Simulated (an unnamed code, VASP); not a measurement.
**CdTe in VASP and in the unnamed code**

The input INCAR:

```
PREC = Accurate ; ENCUT = 520
EDIFF = 1E-8 ; ISMEAR = -1
SIGMA = 0.05 ; LREAL = F
LASPH = T ; NELM = 80
ALGO = Normal ; ISIF = 2
LWAVE = F ; LCHARG = F
GGA = PE ; LEFG = T
NBANDS = 26
```

KPOINTS

```
regular mesh
0
Gamma
  9 9 6
```

Contents of POSCAR:

```
CdTe
1.0
    3.1254100081     -3.1553030168      0.0000000000
    3.1254100081      3.1553030168      0.0000000000
    0.0000000000      0.0000000000      6.2101068761
Cd Te
2 2
Direct
    0.2770300000      0.7229700000      0.7500000000
    0.7229700000      0.2770300000      0.2500000000
    0.7661370000      0.2338630000      0.7500000000
    0.2338630000      0.7661370000      0.2500000000
```

Input for the unnamed code:

```yaml
crystal:
  lattice:
    - [3.1254100081, -3.1553030168, 0.0]
    - [3.1254100081, 3.1553030168, 0.0]
    - [0.0, 0.0, 6.2101068761]
  atoms:
    - { symbol: Cd, position: [0.27703, 0.72297, 0.75] }
    - { symbol: Cd, position: [0.72297, 0.27703, 0.25] }
    - { symbol: Te, position: [0.766137, 0.233863, 0.75] }
    - { symbol: Te, position: [0.233863, 0.766137, 0.25] }
kpoints:
  mp_grid: { grid: [9, 9, 6] }
scf:
  occupations: { method: fermi_dirac, width: 0.05 }
hamiltonian:
  xc: pbe
  pseudopotentials: { kind: all_electron, datasets: crystal }
output:
  forces: true
  stress: true
  eigenvalues: true
  efg: { contact_densities: true }
```

Change from the starting cell: volume scaled by 1.06, crystal datasets.

Alike in both runs: task electric field gradients; functional PBE; k mesh 9 × 9 × 6; occupations fermi-dirac, width 0.05 eV; no spin polarisation.

|  | VASP | unnamed code |
| --- | --- | --- |
| version | VASP 6.6.1 | unnamed code |
| potentials or method | VASP PAW PBE potentials, release 64 (Cd, Te), cutoff 520 eV | all-electron PAW with datasets made for the crystal, scalar-relativistic |

```tsv
	VASP	unnamed code	unnamed code less VASP
pressure (GPa)	-2.4	-2.5	-0.11
traceless stress, the component that is largest in VASP (GPa)	0.16	0.16	-0.006
rms of the force components (eV/Å)	0.035	0.036	+0.0018
size of Vzz on the site where it differs most (V/Å²)	9.6	10.3	+0.68
```

Atom by atom the forces differ by 0.002 eV/Å (rms over components). The unnamed code ran all-electron here, and VASP with PAW potentials.

Neither program's run includes spin-orbit coupling.

Cost of the runs:

|  | VASP | unnamed code |
| --- | --- | --- |
| wall time | not given | 15 s |
| run on | 1 core | 1 thread |
| processor | AMD EPYC 9R14 (Zen 4) | Intel Xeon 6975P-C (Granite Rapids) |
| launch command | `mpirun -np 1 vasp_std > vasp.out` | `dft run input.yaml --threads 1 --pin off --max-ram 4096MiB --backend cpu --events-out ev --progress --plain --runs-dir out` |

Each run was timed once on a host shared with other jobs, which can slow it. A run may also have computed things that aren't shown. The unnamed code was a development build. These times show the scale of the cost.
